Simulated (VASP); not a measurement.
# TiAlF (P4/mmm) in VASP: a series of runs

Runs on TiAlF. Level: PBE. Tasks: single point.

Everything below comes from runs of VASP 6.6.1. Logs are shortened: lines on timing, memory, paths and dates and some standing lists are left out, and cuts for length are marked.

## 1. The cell of the first run

Symmetry: P4/mmm, No. 123, tetragonal system. The conventional cell has a = 4.115 Å, b = 4.115 Å, c = 2.894 Å, α = 90.00°, β = 90.00°, γ = 90.00°. Ti (site symmetry 4/mmm) has 2 F at 1.45 Å within 1.9 Å. Al (site symmetry 4/mmm) has 2 Al at 2.89 Å and 4 F at 2.91 Å and 8 Ti at 3.25 Å within 3.8 Å. F (site symmetry 4/mmm) has 2 Ti at 1.45 Å within 1.9 Å.

The cell was generated, and may not be a known phase.

## 2. Single point, PBE, collinear spin

INCAR

```
PREC = Accurate ; ENCUT = 520
EDIFF = 1E-6 ; ISMEAR = 0
SIGMA = 0.1 ; LREAL = F
LASPH = T ; NELM = 150
ALGO = Normal ; ISIF = 2
LWAVE = F ; LCHARG = F
ISPIN = 2 ; MAGMOM = 1 0 0
LORBIT = 11 ; LMAXMIX = 4
GGA = PE ; NBANDS = 22
```

KPOINTS

```
Automatic mesh
0
Gamma
  4 4 6
```

POSCAR

```
TiAlF
1.0
    4.1154570800      0.0000000000      0.0000000000
    0.0000000000      4.1154570800      0.0000000000
    0.0000000000      0.0000000000      2.8937855100
Ti Al F
1 1 1
Direct
    0.5000000000      0.5000000000      0.5000000000
    0.0000000000      0.0000000000      0.0000000000
    0.5000000000      0.5000000000      0.0000000000
```

Potentials or basis: VASP PAW PBE potentials, release 64 (Ti_sv, Al, F).

Started as:

```console
$ cat potpaw_PBE.64/Ti_sv/POTCAR potpaw_PBE.64/Al/POTCAR potpaw_PBE.64/F/POTCAR > POTCAR
$ mpirun -np 1 vasp_std > vasp.out
```

OUTCAR:

```text
PREC = Accurate
   ENCUT = 520
   EDIFF = 1E-6
   ISMEAR = 0
   LREAL = F
   LASPH = T
   NELM = 150
   ISIF = 2
   ISPIN = 2
   LORBIT = 11
   GGA = PE

 ion  position               nearest neighbor table
   1  0.500  0.500  0.500-   3 1.45   3 1.45
   2  0.000  0.000  0.000-
   3  0.500  0.500  0.000-   1 1.45   1 1.45

  LATTYP: Found a simple tetragonal cell.
 ALAT       =     4.1154570800
 C/A-ratio  =     0.7031504530

  Lattice vectors:

 A1 = (   4.1154570800,   0.0000000000,   0.0000000000)
 A2 = (   0.0000000000,   4.1154570800,   0.0000000000)
 A3 = (   0.0000000000,   0.0000000000,   2.8937855100)

Analysis of symmetry for initial positions (statically):
=====================================================================
 Subroutine PRICEL returns:
 Original cell was already a primitive cell.

 Routine SETGRP: Setting up the symmetry group for a
 simple tetragonal supercell.

 Subroutine GETGRP returns: Found 16 space group operations
 (whereof 16 operations were pure point group operations)
 out of a pool of 16 trial point group operations.

The static configuration has the point symmetry D_4h.

Analysis of symmetry for dynamics (positions and initial velocities):
=====================================================================
 Subroutine PRICEL returns:
 Original cell was already a primitive cell.

 Routine SETGRP: Setting up the symmetry group for a
 simple tetragonal supercell.

 Subroutine GETGRP returns: Found 16 space group operations
 (whereof 16 operations were pure point group operations)
 out of a pool of 16 trial point group operations.

The dynamic configuration has the point symmetry D_4h.

Analysis of structural, dynamic, and magnetic symmetry:
=====================================================================
 Subroutine PRICEL returns:
 Original cell was already a primitive cell.

 Routine SETGRP: Setting up the symmetry group for a
 simple tetragonal supercell.

 Subroutine GETGRP returns: Found 16 space group operations
 (whereof 16 operations were pure point group operations)
 out of a pool of 16 trial point group operations.

The overall configuration has the point symmetry D_4h.

 Subroutine INISYM returns: Found 16 space group operations
 (whereof 16 operations are pure point group operations),
 and found     1 'primitive' translations

----------------------------------------------------------------------------------------

                                     Primitive cell

  volume of cell :      49.0120

  direct lattice vectors                    reciprocal lattice vectors
     4.115457080  0.000000000  0.000000000     0.242986376  0.000000000  0.000000000
     0.000000000  4.115457080  0.000000000     0.000000000  0.242986376  0.000000000
     0.000000000  0.000000000  2.893785510     0.000000000  0.000000000  0.345568114

  length of vectors
     4.115457080  4.115457080  2.893785510     0.242986376  0.242986376  0.345568114

  position of ions in fractional coordinates (direct lattice)
     0.500000000  0.500000000  0.500000000
     0.000000000  0.000000000  0.000000000
     0.500000000  0.500000000  0.000000000

  ion indices of the primitive-cell ions
   primitive index   ion index
                 1           1
                 2           2
                 3           3

----------------------------------------------------------------------------------------

 KPOINTS: Automatic mesh

Automatic generation of k-mesh.
 Grid dimensions read from file:
 generate k-points for:    4    4    6

 Generating k-lattice:

  Cartesian coordinates                     Fractional coordinates (reciprocal lattice)
     0.060746594  0.000000000  0.000000000     0.250000000  0.000000000  0.000000000
     0.000000000  0.060746594  0.000000000     0.000000000  0.250000000  0.000000000
     0.000000000  0.000000000  0.057594686     0.000000000  0.000000000  0.166666667

  Length of vectors
     0.060746594  0.060746594  0.057594686

  Shift w.r.t. Gamma in fractional coordinates (k-lattice)
     0.000000000  0.000000000  0.000000000

 Subroutine IBZKPT returns following result:
 ===========================================

 Found     24 irreducible k-points:

 Following reciprocal coordinates:
            Coordinates               Weight
  0.000000  0.000000  0.000000      1.000000
  0.250000  0.000000  0.000000      4.000000
  0.500000  0.000000  0.000000      2.000000
  0.250000  0.250000  0.000000      4.000000
  0.500000  0.250000  0.000000      4.000000
  0.500000  0.500000  0.000000      1.000000
[... 16 lines left out ...]
  0.500000  0.250000  0.500000      4.000000
  0.500000  0.500000  0.500000      1.000000
   k-points           NKPTS =     24   k-points in BZ     NKDIM =     24   number of bands    NBANDS=     22
   number of dos      NEDOS =    301   number of ions     NIONS =      3
   total plane-waves  NPLWV =  24576
   dimension x,y,z NGX =    32 NGY =   32 NGZ =   24
   dimension x,y,z NGXF=    64 NGYF=   64 NGZF=   48
   ions per type =               1   1   1
   NGX,Y,Z   is equivalent  to a cutoff of  12.93, 12.93, 13.79 a.u.
   NGXF,Y,Z  is equivalent  to a cutoff of  25.85, 25.85, 27.58 a.u.
 SYSTEM =  unknown system
   PREC   = accura    normal or accurate (medium, high low for compatibility)
   ISTART =      0    job   : 0-new  1-cont  2-samecut
   ICHARG =      2    charge: 1-file 2-atom 10-const
   ISPIN  =      2    spin polarized calculation?
   LNONCOLLINEAR =      F non collinear calculations
   LSORBIT =      F    spin-orbit coupling
   LASPH  =      T    aspherical Exc in radial PAW
   ENCUT  =  520.0 eV  38.22 Ry    6.18 a.u.   7.65  7.65  5.38*2*pi/ulx,y,z
   NELM   =    150;   NELMIN=  2; NELMDL= -5     # of ELM steps
   EDIFF  = 0.1E-05   stopping-criterion for ELM
   LREAL  =      F    real-space projection
[... 7 lines left out ...]
   TEBEG  =    0.0;   TEEND  =   0.0 temperature during run
   PSTRESS=    0.0 pullay stress
   NELECT =      22.0000    total number of electrons
   NUPDOWN=      -1.0000    fix difference up-down
   EMIN   =  10.00;   EMAX   =-10.00  energy-range for DOS
   EFERMI =   0.00;   METHOD = LEGACY
   ISMEAR =     0;   SIGMA  =   0.10  broadening in eV -4-tet -1-fermi 0-gaus
   EFERMI_NEDOS =   21; number of points for ismear=-14 and -15
   IALGO  =     38    algorithm
   IMIX   =      4    mixing-type and parameters
     AMIX     =   0.40;   BMIX     =  1.00
     AMIX_MAG =   1.60;   BMIX_MAG =  1.00
  volume/ion in A,a.u.               =      16.34       110.25
  Fermi-wavevector in a.u.,A,eV,Ry     =   1.253473  2.368720 21.377391  1.571194
  Thomas-Fermi vector in A             =   2.387324
   LORBIT       =     11    0 simple, 1 ext, 2 COOP (PROOUT), +10 PAW based schemes
   GGA     = PE    functional components
   LHFCALC =     F    Hartree Fock is set to
   AEXX    =    0.0000 exact exchange contribution
   IVDW    =     0    specifies the selected vdW correction
   LEPSILON=     F    determine dielectric tensor
   LRPA    =     F    only Hartree local field effects (RPA)
 spin polarized calculation
 Gauss-broadening in eV      SIGMA  =   0.10
  energy-cutoff  :      520.00
  volume of cell :       49.01
 maximum number of plane-waves:      1339
 NGX is ok and might be reduce to    32

 number of electron      22.0000012 magnetization      -0.0154154

 number of electron      22.0000011 magnetization       0.5333817

 Free energy of the ion-electron system (eV)
  ---------------------------------------------------
  ext. energy  EPLUGINS =         0.00000000
  ---------------------------------------------------
  free energy    TOTEN  =        -5.82963698 eV

  energy without entropy =       -5.82059171  energy(sigma->0) =       -5.82511435

 E-fermi :   6.5627     XC(G=0): -10.0048

 val. band max:        6.5616798980   @ k =   0.5000   0.2500   0.5000
 cond. band min:       6.5692277680   @ k =   0.2500   0.0000   0.5000
 fundamental gap:      0.0075478700
 Fermi energy:         6.5627289837

 spin component 1

 k-point     1 :       0.0000    0.0000    0.0000
  band No.  band energies     occupation
      1     -52.1013      1.00000
      2     -31.0675      1.00000
      3     -27.6169      1.00000
      4     -27.6169      1.00000
      5     -24.4542      1.00000
      6      -4.8695      1.00000
[... 14 lines left out ...]
     21      17.9543      0.00000
     22      18.9157      0.00000
[... 551 lines left out ...]
 k-point    24 :       0.5000    0.5000    0.5000
  band No.  band energies     occupation
      1     -51.8998      1.00000
      2     -34.1626      1.00000
      3     -27.4542      1.00000
      4     -27.4542      1.00000
      5     -16.7966      1.00000
      6      -8.3079      1.00000
[... 14 lines left out ...]
     21      21.3860      0.00000
     22      21.9235      0.00000
 Fermi energy:         6.5627289837

 spin component 2

 k-point     1 :       0.0000    0.0000    0.0000
  band No.  band energies     occupation
      1     -51.6204      1.00000
      2     -30.6284      1.00000
      3     -27.1256      1.00000
      4     -27.1256      1.00000
      5     -24.4277      1.00000
      6      -4.8633      1.00000
[... 14 lines left out ...]
     21      18.0359      0.00000
     22      19.0683      0.00000
[... 552 lines left out ...]
  band No.  band energies     occupation
      1     -51.4115      1.00000
      2     -33.8613      1.00000
      3     -26.9579      1.00000
      4     -26.9579      1.00000
      5     -16.6067      1.00000
      6      -8.2111      1.00000
[... 14 lines left out ...]
     21      21.3096      0.00000
     22      22.1064      0.00000

------------------------ aborting loop because EDIFF is reached ----------------------------------------

  FORCE on cell =-STRESS in cart. coord.  units (eV):
  Direction    XX          YY          ZZ          XY          YZ          ZX
  --------------------------------------------------------------------------------------
  -------------------------------------------------------------------------------------
  Total       -0.4345830     -0.4345830     83.6490933      0.0000000      0.0000000      0.0000000
  in kB      -14.2062963    -14.2062963   2734.4458584      0.0000000      0.0000000      0.0000000
  external PRESSURE =     902.0110886 kB  Pullay stress =       0.0000000 kB

 VOLUME and BASIS-vectors are now :
 -----------------------------------------------------------------------------
  energy-cutoff  :      520.00
  volume of cell :       49.01
      direct lattice vectors                 reciprocal lattice vectors
     4.115457080  0.000000000  0.000000000     0.242986376  0.000000000  0.000000000
     0.000000000  4.115457080  0.000000000     0.000000000  0.242986376  0.000000000
     0.000000000  0.000000000  2.893785510     0.000000000  0.000000000  0.345568114

 POSITION                                       TOTAL-FORCE (eV/Angst)
 -----------------------------------------------------------------------------------
      2.05773      2.05773      1.44689         0.000000      0.000000      0.000000
      0.00000      0.00000      0.00000         0.000000      0.000000      0.000000
      2.05773      2.05773      0.00000         0.000000      0.000000      0.000000
 -----------------------------------------------------------------------------------
    total drift:                                0.000000     -0.000000     -0.000000

  FREE ENERGIE OF THE ION-ELECTRON SYSTEM (eV)
  ---------------------------------------------------
  free  energy   TOTEN  =        -5.8296369850 eV

  energy  without entropy=       -5.8205917082  energy(sigma->0) =       -5.82511435

 total charge

# of ion       s       p       d       tot
------------------------------------------
    1        2.306   6.596   2.767  11.669
    2        0.476   0.277   0.000   0.753
    3        1.833   4.635   0.000   6.467
--------------------------------------------------
tot          4.614  11.508   2.767  18.889

 magnetization (x)

# of ion       s       p       d       tot
------------------------------------------
    1        0.007   0.004   0.501   0.512
    2       -0.002  -0.008   0.000  -0.010
    3       -0.001  -0.018   0.000  -0.019
--------------------------------------------------
tot          0.004  -0.022   0.501   0.483
```

Wall time 99 s (1 thread of Intel Xeon 8259CL, shared host); peak memory 0.2 GiB.

What came out:

```yaml
Free_energy: -5.8296 eV
Pressure: 90.2 GPa
Net_moment: 0.53 μB per cell
Site_moments: Ti +0.51; Al -0.01; F -0.02 μB
Valence_electrons_inside_the_program's_atomic_spheres: Ti 11.67; Al 0.75; F 6.47
```

Stress tensor (GPa, compression positive):
```
 -1.42   0.00   0.00
  0.00  -1.42   0.00
  0.00   0.00 273.44
```

Caveat: the k points lie up to 0.38 Å⁻¹ apart; atoms lie so close that the PAW spheres overlap strongly, which falsifies energies and pressures; a moment this small can come from the mesh or the smearing.

## 3. Single point, PBE

This run uses another cell than the first one, of 15.22 Å³/atom.

INCAR

```
SYSTEM = TiAlF
ALGO     = Normal         ! electronic algorithm
EDIFF    = 1E-6           ! SCF threshold, eV
ENCUT    = 520            ! plane-wave cutoff, eV
GGA      = PE             ! functional
ISIF     = 2              ! what is computed and relaxed
ISMEAR   = 0              ! smearing method
LASPH    = .True.         ! aspherical terms in the spheres
LCHARG   = .True.         ! write CHGCAR
LELF     = .True.         ! ELF
LREAL    = .False.        ! projectors in reciprocal space
LVHAR    = .True.       
LWAVE    = .False.        ! write WAVECAR
NBANDS   = 18             ! bands
NELM     = 80             ! most SCF steps
PREC     = Accurate       ! precision mode
SIGMA    = 0.1            ! smearing width, eV
```

KPOINTS

```
k-points
0
Gamma
  14 14 12
  0 0 0
```

POSCAR

```
TiAlF
1.0
    3.2907020008      0.0000000000      0.0000000000
    0.0000000000      3.2907020008      0.0000000000
    0.0000000000      0.0000000000      4.2159243730
Ti Al F
1 1 1
Direct
    0.5000000000      0.5000000000      0.5000000000
    0.0000000000      0.0000000000      0.0000000000
    0.5000000000      0.5000000000      0.0000000000
```

Potentials or basis: VASP PAW PBE potentials, release 64 (Ti_sv, Al, F).

Started as:

```console
$ cat potpaw_PBE.64/Ti_sv/POTCAR potpaw_PBE.64/Al/POTCAR potpaw_PBE.64/F/POTCAR > POTCAR
$ mpirun -np 1 vasp_std > vasp.out
```

It took 3.6 min on 1 thread of Intel Xeon 8259CL, shared host; peak memory 0.32 GiB.

Results (log left out):

```
Free energy            : -15.4734 eV
Pressure               : 0.0 GPa
Band gap on the k mesh : zero (bands 11 and 12 overlap by 0.42 eV)
```

Stress tensor (GPa, compression positive):
```
-0.10  0.00  0.00
 0.00 -0.10  0.00
 0.00  0.00  0.21
```

Levels at points of the mesh, in eV from the Fermi level:
```
           k point  band 7  band 8  band 9  band 10  band 11  band 12  band 13  band 14  band 15  band 16
(0.00, 0.00, 0.00)   -8.57   -8.57   -6.76    -0.93     0.06     0.63     0.63     1.07     1.63     3.60
(0.50, 0.00, 0.00)   -8.73   -8.44   -2.62    -2.49    -1.65     0.61     0.83     1.06     2.08     5.02
(0.50, 0.50, 0.00)   -9.64   -8.59   -3.81    -0.66    -0.66     1.35     1.35     1.57     1.83     2.10
(0.00, 0.00, 0.50)   -8.70   -8.70   -5.04    -4.19    -0.66     1.14     1.14     1.66     3.05     4.89
(0.50, 0.00, 0.50)   -9.73   -8.56   -2.04    -1.71    -1.29    -0.12     0.79     1.30     1.96     2.44
(0.50, 0.50, 0.50)   -9.78   -9.56   -2.13    -1.79     0.04     0.04     1.92     1.92     2.10     2.75
```
